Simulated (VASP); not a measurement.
Hf: single point with r2SCAN

The system is Hf.

```
Hf
1.0
     3.19788    0.00000    0.00000
    -1.59894    2.76945    0.00000
     0.00000    0.00000    5.05095
Hf
2
Direct
  0.33333 0.66667 0.25000
  0.66667 0.33333 0.75000
```

```json
{
 "Program": "VASP 6.6.1",
 "Task": "single point",
 "Functional": "r2SCAN",
 "Potentials or basis": "VASP PAW PBE potentials, release 64 (Hf_pv)",
 "Cutoff": "520 eV",
 "k mesh": "16 × 16 × 10",
 "Occupations": "gaussian, width 0.05 eV",
 "Spin": "no spin polarisation"
}
```

The pressure is -0.6 GPa and the band gap on the k mesh is zero (bands 10 and 11 overlap by 1.82 eV).

Stress tensor (GPa, compression positive):
```
-0.54  0.00  0.00
 0.00 -0.54  0.00
 0.00  0.00 -0.68
```

Levels at points of the mesh, in eV from the Fermi level:
```
           k point  band 7  band 8  band 9  band 10  band 11  band 12  band 13  band 14
(0.00, 0.00, 0.00)   -7.77   -3.86    0.40     1.31     1.31     1.63     2.19     2.19
(0.50, 0.00, 0.00)   -3.51   -2.87   -2.34    -1.04     0.91     0.95     1.81     6.18
(0.00, 0.00, 0.50)   -5.70   -5.70    0.14     0.14     1.21     1.21     1.21     1.21
(0.50, 0.00, 0.50)   -3.54   -3.54   -1.03    -1.03     1.06     1.06     2.86     2.86
```

It took 5.8 min on 1 thread of Intel(R) Xeon(R) Platinum 8488C (Sapphire Rapids) (shared host), peak memory 0.25 GiB.

Caveat: the PAW data sets were made with another functional, which shifts forces and pressure a little; spin-orbit coupling is left out, which moves the levels of the heavy elements.
